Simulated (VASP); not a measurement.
Wanted: the native input for a VASP 6.6.1 run.

* Task: single point
* Functional: PBE
* Dispersion: D3(BJ)
* Potentials or basis: VASP PAW PBE potentials, release 64 (Sn_d, O)
* Cutoff: 520 eV
* k mesh: 7 × 8 × 1, shifted
* Occupations: gaussian, width 0.05 eV
* Spin: no spin polarisation
* Dipole correction: yes
* Further INCAR settings: ALGO = Normal; EDIFF = 1e-06; NBANDS = 50; NELMDL = -8

The structure of SnO lies in POSCAR:

```
SnO
1.0
    3.9330717442      0.0000000000      0.0000000000
    0.0000000000      3.3775830000      0.0000000000
    0.0000000000      0.0000000000     22.8292126120
Sn O
4 4
Direct
    0.1286298815      0.2500000000      0.3137636075
    0.6286298815      0.7500000000      0.1971158654
    0.9619632148      0.9166666667      0.5756794656
    0.4619632148      0.4166666667      0.4590351683
    0.4313701185      0.7500000000      0.2848922256
   -0.0686298815      0.2500000000      0.2259181826
    0.6592229778      0.4166666667      0.5468795059
    1.1592229778      0.9166666667      0.4879053393
```

The input as run:

INCAR

```
PREC = Accurate
ENCUT = 520
EDIFF = 1E-6
ISMEAR = 0
SIGMA = 0.05
LREAL = F
LASPH = T
NELM = 120
ALGO = Normal
ISIF = 2
LWAVE = F
LCHARG = T
LDIPOL = T
IDIPOL = 3
DIPOL = 0.5 0.5 0.386
GGA = PE
IVDW = 12
LELF = T
LVHAR = T
LVACPOTAV = T
NBANDS = 50
GGA_COMPAT = F
NELMDL = -8
```

KPOINTS

```
Automatic mesh
0
Gamma
  7 8 1
  0.5 0.5 0
```

Potentials or basis: VASP PAW PBE potentials, release 64 (Sn_d, O).

Run with:

```sh
$ cat potpaw_PBE.64/Sn_d/POTCAR potpaw_PBE.64/O/POTCAR > POTCAR
$ mpirun -np 1 vasp_std > vasp.out
```

Results of the run:

| Item | Value |
| --- | --- |
| Largest force | 0.126 eV/Å |
| Band gap on the k mesh | 1.72 eV |
| Dispersion energy per atom | -0.177 eV |

Caveat: spin-orbit coupling is left out, which moves the levels of the heavy elements.

Wall time 22 min on 1 thread of Intel Xeon 8259CL, with other jobs on the host, peak memory 0.61 GiB.
